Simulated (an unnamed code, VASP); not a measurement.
**YGe6 in VASP and in the unnamed code**

INCAR

```
SYSTEM = YGe6
  PREC = Accurate
  ENCUT = 500
  EDIFF = 1E-7
  ISMEAR = 0
  SIGMA = 0.1
  LREAL = .FALSE.
  LASPH = .TRUE.
  NELM = 120
  ALGO = Normal
  ISIF = 3
  LWAVE = .FALSE.
  LCHARG = .FALSE.
  GGA = PE
  IBRION = 2
  NSW = 100
  EDIFFG = -0.01
  GGA_COMPAT = .FALSE.
  NELMIN = 4
```

Contents of KPOINTS:

```
regular mesh
0
G
  8 8 8
  0 0 0
```

Contents of POSCAR:

```
YGe6
1.0
    0.0000000000      4.1796534600      4.1796534600
    4.1796534600      0.0000000000      4.1796534600
    4.1796534600      4.1796534600      0.0000000000
Y Ge
1 6
Direct
    0.0000000000      0.0000000000      0.0000000000
    0.5000000000      0.5000000000      0.0000000000
    0.5000000000      0.0000000000      0.5000000000
    0.0000000000      0.0000000000      0.5000000000
    0.0000000000      0.5000000000      0.0000000000
    0.0000000000      0.5000000000      0.5000000000
    0.5000000000      0.0000000000      0.0000000000
```

Input for the unnamed code:

```yaml
crystal:
  lattice:
    - [0.0, 4.17965346, 4.17965346]
    - [4.17965346, 0.0, 4.17965346]
    - [4.17965346, 4.17965346, 0.0]
  atoms:
    - { symbol: "Y", position: [0.0, 0.0, 0.0] }
    - { symbol: Ge, position: [0.5, 0.5, 0.0] }
    - { symbol: Ge, position: [0.5, 0.0, 0.5] }
    - { symbol: Ge, position: [0.0, 0.0, 0.5] }
    - { symbol: Ge, position: [0.0, 0.5, 0.0] }
    - { symbol: Ge, position: [0.0, 0.5, 0.5] }
    - { symbol: Ge, position: [0.5, 0.0, 0.0] }
basis:
  ecutwfc: 420
kpoints:
  mp_grid: { grid: [8, 8, 8] }
hamiltonian:
  xc: pbe
scf:
  occupations: { method: gaussian, width: 0.1 }
output:
  forces: true
  stress: true
  eigenvalues: true
relax:
  adjacent_minimum: "off"
  f_tol: 0.01
  max_steps: 80
  cell: { stress_tol: 0.05 }
```

Change from the starting cell: species swapped into the Zn6Mo type (Fm-3m, No. 225).

Alike in both runs: task relaxation of cell and atoms; functional PBE; k mesh 8 × 8 × 8; occupations gaussian, width 0.1 eV; no spin polarisation.

```csv
,VASP,unnamed code
version,VASP 6.6.1,unnamed code
potentials or method,"VASP PAW PBE potentials, release 64 (Y_sv, Ge_d)","scalar-relativistic, plane waves, PAW"
plane-wave cutoff (eV),500,420
valence electrons in the cell,95,95
```

|  | VASP | unnamed code | unnamed code less VASP |
| --- | --- | --- | --- |
| gap on the k mesh at the Fermi level, each at its own relaxed structure (eV) | none | none | - |
| relaxed volume (Å³/atom) | 21.42 | 21.45 | +0.030 |
| relaxed length of the cell vector where the two differ most in proportion (Å) | 5.963 | 5.966 | +0.0028 |

A gap of «none» marks a metal or a gap that the smearing closes.

Run times:

|  | VASP | unnamed code |
| --- | --- | --- |
| wall time | not given | 80 s |
| run on | 1 core | 1 thread |
| processor | virtual AMD Turin | Arm Neoverse V1 |
| launch command | `mpirun -np 1 vasp_std > vasp.out` | `dft run input.yaml --threads 1 --pin off --max-ram 2048MiB --backend cpu --events-out ev --progress --plain --runs-dir out` |

Each time is that of a single run on a shared host, so it is rough. The unnamed code's time covers its whole relaxation, of 5 steps. The unnamed code was a development build. These times show the scale of the cost.
